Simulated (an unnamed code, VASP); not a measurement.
**One calculation of P, two programs**

File INCAR:

```
SYSTEM = P
PREC = Accurate ; ENCUT = 600
EDIFF = 1E-6 ; ISMEAR = 0
SIGMA = 0.1 ; LREAL = .False.
LASPH = .True. ; NELM = 60
ALGO = Normal ; ISIF = 3
LWAVE = .False. ; LCHARG = .False.
GGA = PE ; IBRION = 2
NSW = 90 ; EDIFFG = -0.04
```

File KPOINTS:

```
Automatic mesh
0
Gamma
  6 4 4
  0 0 0
```

File POSCAR:

```
P
1.0
    3.2559551400      0.0000000000      0.0000000000
    0.0000000000      5.5924485100      0.0000000000
    0.0000000000      0.0000000000      5.8951385800
P
8
Direct
    0.1439704100      0.5629558500      0.1590805600
    0.1439704100      0.9370441500      0.6590805600
    0.6439704100      0.0629558500      0.8409194400
    0.3560295900      0.9370441500      0.1590805600
    0.8560295900      0.0629558500      0.3409194400
    0.8560295900      0.4370441500      0.8409194400
    0.6439704100      0.4370441500      0.3409194400
    0.3560295900      0.5629558500      0.6590805600
```

Input for the unnamed code:

```yaml
crystal:
  lattice:
    - [3.25595514, 0.0, 0.0]
    - [0.0, 5.59244851, 0.0]
    - [0.0, 0.0, 5.89513858]
  atoms:
    - { symbol: P, position: [0.14397041, 0.56295585, 0.15908056] }
    - { symbol: P, position: [0.14397041, 0.93704415, 0.65908056] }
    - { symbol: P, position: [0.64397041, 0.06295585, 0.84091944] }
    - { symbol: P, position: [0.35602959, 0.93704415, 0.15908056] }
    - { symbol: P, position: [0.85602959, 0.06295585, 0.34091944] }
    - { symbol: P, position: [0.85602959, 0.43704415, 0.84091944] }
    - { symbol: P, position: [0.64397041, 0.43704415, 0.34091944] }
    - { symbol: P, position: [0.35602959, 0.56295585, 0.65908056] }
basis:
  ecutwfc: 420
kpoints:
  mp_grid: { grid: [6, 4, 4] }
hamiltonian:
  xc: pbe
scf:
  occupations: { method: gaussian, width: 0.1 }
  lower_state_search: "off"
output:
  forces: true
  stress: true
  eigenvalues: true
relax:
  adjacent_minimum: "off"
  f_tol: 0.04
  max_steps: 70
  cell: { stress_tol: 0.4 }
```

Alike in both runs: task relaxation of cell and atoms; functional PBE; k mesh 6 × 4 × 4; occupations gaussian, width 0.1 eV; no spin polarisation.

|  | VASP | unnamed code |
| --- | --- | --- |
| version | VASP 6.6.1 | unnamed code |
| potentials or method | VASP PAW PBE potentials, release 64 (P) | scalar-relativistic, plane waves, PAW |
| plane-wave cutoff (eV) | 600 | 420 |
| valence electrons in the cell | 40 | 40 |

The unnamed code gave:

| Property | Result |
| --- | --- |
| gap on the k mesh at the Fermi level, each at its own relaxed structure (eV) | none |
| relaxed volume (Å³/atom) | 15.31 |
| relaxed length of the cell vector where the two differ most in proportion (Å) | 7.007 |

Problem. Estimate VASP's values.

Solution. gap on the k mesh at the Fermi level, each at its own relaxed structure (eV): none; relaxed volume (Å³/atom): 17.48; relaxed length of the cell vector where the two differ most in proportion (Å): 7.897.

A gap of «none» marks a metal or a gap that the smearing closes. One of these differences is far larger than is usual between the two programs; its cause wasn't traced.

Noted on VASP's run: the volume moved by over 15 %.

Cost of the runs:

- unnamed code: 107 s of wall time on 1 thread of an Arm Neoverse V1, started by `dft run input.yaml --threads 1 --pin off --max-ram 2560MiB --backend cpu --events-out ev --progress --plain --runs-dir out`.

Each time is that of a single run on a shared host, so it is rough. The unnamed code's time covers its whole relaxation, of 16 steps. The unnamed code was a development build. These times show the scale of the cost.
